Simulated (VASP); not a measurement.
# ZnAuI2 (P4/mmm) in VASP: single point with PBE

Aim: the single point of ZnAuI2 with PBE.

All numbers are computed with VASP 6.6.1; they aren't measurements. Logs are shortened: lines on timing, memory, paths and dates and some standing lists are left out, and cuts for length are marked.

## (1) The cell of the first run

The structure is tetragonal, space group P4/mmm (No. 123). Conventional cell: a = 3.775 Å, b = 3.775 Å, c = 7.568 Å, α = 90.00°, β = 90.00°, γ = 90.00°. Within 4.3 Å of I (site symmetry 4mm) lie 4 Zn at 3.25 Å and 4 Au at 3.29 Å and 6 I at 3.72 to 3.85 Å. Zn (site symmetry 4/mmm) has 8 I at 3.25 Å and 4 Zn at 3.78 Å and 2 Au at 3.78 Å within 4.3 Å. Au (site symmetry 4/mmm) has 8 I at 3.29 Å and 4 Au at 3.78 Å and 2 Zn at 3.78 Å within 4.3 Å.

## (2) Single point, PBE, non-collinear spin, zero start, spin-orbit coupling

File INCAR:

```
SYSTEM = ZnAuI2
ALGO     = Normal         ! electronic algorithm
EDIFF    = 1E-6           ! SCF threshold, eV
ENCUT    = 500            ! plane-wave cutoff, eV
GGA      = PE             ! functional
GGA_COMPAT= .False.      
ISIF     = 2              ! what is computed and relaxed
ISMEAR   = -1             ! smearing method
LASPH    = .True.         ! aspherical terms in the spheres
LCHARG   = .False.        ! write CHGCAR
LMAXMIX  = 4              ! l up to which the mixer works
LORBIT   = 11             ! projections on sites
LORBMOM  = .True.       
LREAL    = .False.        ! projectors in reciprocal space
LSORBIT  = .True.         ! spin-orbit coupling
LWAVE    = .False.        ! write WAVECAR
MAGMOM   = 0 0 0 0 0 0 0 0 0 0 0 0 ! initial moments
NBANDS   = 51             ! bands
NELM     = 200            ! most SCF steps
PREC     = Accurate       ! precision mode
SIGMA    = 0.1            ! smearing width, eV
```

File KPOINTS:

```
k-points
0
Gamma
  5 5 2
  0 0 0
```

File POSCAR:

```
ZnAuI2
1.0
    3.7750213489      0.0000000000      0.0000000000
    0.0000000000      3.7750213489      0.0000000000
    0.0000000000      0.0000000000      7.5676533077
I Zn Au
2 1 1
Direct
    0.5000000000      0.5000000000      0.2456278111
    0.5000000000      0.5000000000      0.7543721889
    0.0000000000      0.0000000000      0.0000000000
    0.0000000000      0.0000000000      0.5000000000
```

Potentials or basis: VASP PAW PBE potentials, release 64 (I, Zn, Au).

Started as:

```bash
> cat potpaw_PBE.64/I/POTCAR potpaw_PBE.64/Zn/POTCAR potpaw_PBE.64/Au/POTCAR > POTCAR
> mpirun -np 1 vasp_ncl > vasp.out
```

OUTCAR:

```text
SYSTEM = ZnAuI2
   EDIFF = 1E-6
   ENCUT = 500
   GGA = PE
   ISIF = 2
   ISMEAR = -1
   LASPH = .True.
   LORBIT = 11
   LREAL = .False.
   LSORBIT = .True.
   NELM = 200
   PREC = Accurate

 ion  position               nearest neighbor table
   1  0.500  0.500  0.246-   3 3.25   3 3.25   3 3.25   3 3.25   4 3.29   4 3.29   4 3.29   4 3.29

   2  0.500  0.500  0.754-   3 3.25   3 3.25   3 3.25   3 3.25   4 3.29   4 3.29   4 3.29   4 3.29

   3  0.000  0.000  0.000-   1 3.25   2 3.25   1 3.25   2 3.25   1 3.25   2 3.25   1 3.25   2 3.25

   4  0.000  0.000  0.500-   1 3.29   2 3.29   1 3.29   2 3.29   1 3.29   2 3.29   1 3.29   2 3.29

  LATTYP: Found a simple tetragonal cell.
 ALAT       =     3.7750213489
 C/A-ratio  =     2.0046650358

  Lattice vectors:

 A1 = (   3.7750213489,   0.0000000000,   0.0000000000)
 A2 = (   0.0000000000,   3.7750213489,   0.0000000000)
 A3 = (   0.0000000000,   0.0000000000,   7.5676533077)

Analysis of symmetry for initial positions (statically):
=====================================================================
 Subroutine PRICEL returns:
 Original cell was already a primitive cell.

 Routine SETGRP: Setting up the symmetry group for a
 simple tetragonal supercell.

 Subroutine GETGRP returns: Found 16 space group operations
 (whereof 16 operations were pure point group operations)
 out of a pool of 16 trial point group operations.

The static configuration has the point symmetry D_4h.

Analysis of symmetry for dynamics (positions and initial velocities):
=====================================================================
 Subroutine PRICEL returns:
 Original cell was already a primitive cell.

 Routine SETGRP: Setting up the symmetry group for a
 simple tetragonal supercell.

 Subroutine GETGRP returns: Found 16 space group operations
 (whereof 16 operations were pure point group operations)
 out of a pool of 16 trial point group operations.

The dynamic configuration has the point symmetry D_4h.

Analysis of structural, dynamic, and magnetic symmetry:
=====================================================================
 Subroutine PRICEL returns:
 Original cell was already a primitive cell.

 Routine SETGRP: Setting up the symmetry group for a
 simple tetragonal supercell.

 Subroutine GETGRP returns: Found 16 space group operations
 (whereof 16 operations were pure point group operations)
 out of a pool of 16 trial point group operations.

The overall configuration has the point symmetry D_4h.

 Subroutine INISYM returns: Found 16 space group operations
 (whereof 16 operations are pure point group operations),
 and found     1 'primitive' translations

----------------------------------------------------------------------------------------

                                     Primitive cell

  volume of cell :     107.8450

  direct lattice vectors                    reciprocal lattice vectors
     3.775021349  0.000000000  0.000000000     0.264899164  0.000000000  0.000000000
     0.000000000  3.775021349  0.000000000     0.000000000  0.264899164  0.000000000
     0.000000000  0.000000000  7.567653308     0.000000000  0.000000000  0.132141360

  length of vectors
     3.775021349  3.775021349  7.567653308     0.264899164  0.264899164  0.132141360

  position of ions in fractional coordinates (direct lattice)
     0.500000000  0.500000000  0.245627811
     0.500000000  0.500000000  0.754372189
     0.000000000  0.000000000  0.000000000
     0.000000000  0.000000000  0.500000000

  ion indices of the primitive-cell ions
   primitive index   ion index
                 1           1
                 2           2
                 3           3
                 4           4

----------------------------------------------------------------------------------------

 KPOINTS: k-points

Automatic generation of k-mesh.
 Grid dimensions read from file:
 generate k-points for:    5    5    2
[... 98 lines left out ...]
  ext. energy  EPLUGINS =         0.00000000
  ---------------------------------------------------
  free energy    TOTEN  =        -6.48570785 eV

  energy without entropy =       -6.42094956  energy(sigma->0) =       -6.45332870

 E-fermi :   5.0344     XC(G=0):  -9.9031

 val. band max:        4.9928128171   @ k =   0.4000   0.4000   0.0000
 cond. band min:       5.0785620860   @ k =   0.0000   0.0000   0.0000
 fundamental gap:      0.0857492689
 Fermi energy:         5.0344222213

 k-point     1 :       0.0000    0.0000    0.0000
  band No.  band energies     occupation
      1      -8.5876      1.00000
      2      -8.5876      1.00000
      3      -7.9442      1.00000
      4      -7.9442      1.00000
      5      -1.9377      1.00000
      6      -1.9377      1.00000
[... 613 lines left out ...]
     48       9.2372      0.00000
     49      10.7823      0.00000
 [bands above 49 left out]

------------------------ aborting loop because EDIFF is reached ----------------------------------------

  FORCE on cell =-STRESS in cart. coord.  units (eV):
  Direction    XX          YY          ZZ          XY          YZ          ZX
  --------------------------------------------------------------------------------------
  -------------------------------------------------------------------------------------
  Total        0.0143947      0.0143947     -0.0245966      0.0000000      0.0000000      0.0000000
  in kB        0.2138512      0.2138512     -0.3654142      0.0000000      0.0000000      0.0000000
  external PRESSURE =       0.0207627 kB  Pullay stress =       0.0000000 kB

 VOLUME and BASIS-vectors are now :
 -----------------------------------------------------------------------------
  energy-cutoff  :      500.00
  volume of cell :      107.85
      direct lattice vectors                 reciprocal lattice vectors
     3.775021349  0.000000000  0.000000000     0.264899164  0.000000000  0.000000000
     0.000000000  3.775021349  0.000000000     0.000000000  0.264899164  0.000000000
     0.000000000  0.000000000  7.567653308     0.000000000  0.000000000  0.132141360

 POSITION                                       TOTAL-FORCE (eV/Angst)
 -----------------------------------------------------------------------------------
      1.88751      1.88751      1.85883         0.000000      0.000000     -0.000222
      1.88751      1.88751      5.70883         0.000000      0.000000      0.000222
      0.00000      0.00000      0.00000         0.000000      0.000000      0.000000
      0.00000      0.00000      3.78383         0.000000      0.000000      0.000000
 -----------------------------------------------------------------------------------
    total drift:                               -0.000000      0.000000      0.000000

  FREE ENERGIE OF THE ION-ELECTRON SYSTEM (eV)
  ---------------------------------------------------
  free  energy   TOTEN  =        -6.4857078495 eV

  energy  without entropy=       -6.4209495557  energy(sigma->0) =       -6.45332870

 orbital moment (x)

 # of ion     p       d       tot
 ----------------------------------------
  1        -0.000  -0.000  -0.000
  2        -0.000  -0.000  -0.000
  3        -0.000   0.000   0.000
  4         0.000  -0.000  -0.000
 ----------------------------------------
           -0.000  -0.000  -0.000

 orbital moment (y)

 # of ion     p       d       tot
 ----------------------------------------
  1        -0.000   0.000  -0.000
  2        -0.000   0.000  -0.000
  3         0.000  -0.000  -0.000
  4        -0.000   0.000   0.000
 ----------------------------------------
           -0.000   0.000  -0.000

 orbital moment (z)

 # of ion     p       d       tot
 ----------------------------------------
  1         0.000   0.000   0.000
  2         0.000   0.000   0.000
  3         0.000   0.000   0.000
  4         0.000   0.000   0.000
 ----------------------------------------
            0.000   0.000   0.000

 Spin-Orbit-Coupling matrix elements

 Ion:    1  E_soc:     -0.3487437
 l=   1
     0.0000000    -0.0575165    -0.0589559
    -0.0575165     0.0000000    -0.0575165
    -0.0589559    -0.0575165     0.0000000
 l=   2
     0.0000000    -0.0000254     0.0000000    -0.0000254    -0.0000999
    -0.0000254     0.0000000    -0.0000787    -0.0000236    -0.0000257
     0.0000000    -0.0000787     0.0000000    -0.0000787     0.0000000
    -0.0000254    -0.0000236    -0.0000787     0.0000000    -0.0000257
    -0.0000999    -0.0000257     0.0000000    -0.0000257     0.0000000
 l=   3
     0.0000000     0.0000000     0.0000000     0.0000000     0.0000000     0.0000000     0.0000000
     0.0000000     0.0000000     0.0000000     0.0000000     0.0000000     0.0000000     0.0000000
     0.0000000     0.0000000     0.0000000     0.0000000     0.0000000     0.0000000     0.0000000
     0.0000000     0.0000000     0.0000000     0.0000000     0.0000000     0.0000000     0.0000000
[... 49 lines left out ...]
 l=   2
     0.0000000    -0.0127426     0.0000000    -0.0127426    -0.0464674
    -0.0127426     0.0000000    -0.0357582    -0.0127410    -0.0117191
     0.0000000    -0.0357582     0.0000000    -0.0357582     0.0000000
    -0.0127426    -0.0127410    -0.0357582     0.0000000    -0.0117191
    -0.0464674    -0.0117191     0.0000000    -0.0117191     0.0000000
 l=   3
     0.0000000     0.0000000     0.0000000     0.0000000     0.0000000     0.0000000     0.0000000
     0.0000000     0.0000000     0.0000000     0.0000000     0.0000000     0.0000000     0.0000000
     0.0000000     0.0000000     0.0000000     0.0000000     0.0000000     0.0000000     0.0000000
     0.0000000     0.0000000     0.0000000     0.0000000     0.0000000     0.0000000     0.0000000
     0.0000000     0.0000000     0.0000000     0.0000000     0.0000000     0.0000000     0.0000000
     0.0000000     0.0000000     0.0000000     0.0000000     0.0000000     0.0000000     0.0000000
     0.0000000     0.0000000     0.0000000     0.0000000     0.0000000     0.0000000     0.0000000

 total charge

# of ion       s       p       d       tot
------------------------------------------
    1        1.537   2.659   0.034   4.229
    2        1.537   2.659   0.034   4.229
    3        0.596   0.146   9.765  10.507
    4        0.449   0.117   8.911   9.476
--------------------------------------------------
tot          4.118   5.580  18.743  28.442

 magnetization (x)

# of ion       s       p       d       tot
------------------------------------------
    1       -0.000   0.000  -0.000  -0.000
    2        0.000   0.000  -0.000  -0.000
    3       -0.000  -0.000   0.000  -0.000
    4       -0.000   0.000   0.000  -0.000
--------------------------------------------------
tot         -0.000  -0.000  -0.000  -0.000

 magnetization (y)

# of ion       s       p       d       tot
------------------------------------------
    1        0.000   0.000   0.000   0.000
    2        0.000   0.000   0.000   0.000
    3        0.000   0.000  -0.000  -0.000
    4        0.000  -0.000   0.000  -0.000
--------------------------------------------------
tot          0.000   0.000   0.000   0.000

 magnetization (z)

# of ion       s       p       d       tot
------------------------------------------
    1        0.000   0.000   0.000   0.000
    2        0.000   0.000   0.000   0.000
    3        0.000   0.000  -0.000   0.000
    4        0.000  -0.000   0.000   0.000
--------------------------------------------------
tot          0.000   0.000   0.000   0.000
```

It took 91 s on 1 thread of Intel Xeon (Emerald Rapids), shared host; peak memory 0.43 GiB.

What came out:

```
Free energy                                           : -6.4857 eV
Pressure                                              : 0.0 GPa
Net moment                                            : 0.00 μB per cell
Valence electrons inside the program's atomic spheres : I 4.23; Zn 10.51; Au 9.48
```

Moments on the atoms (μB; x, y, z):
```
I   0.00 0.00 0.00
I   0.00 0.00 0.00
Zn  0.00 0.00 0.00
Au  0.00 0.00 0.00
```

Caveat: the k points lie up to 0.42 Å⁻¹ apart.
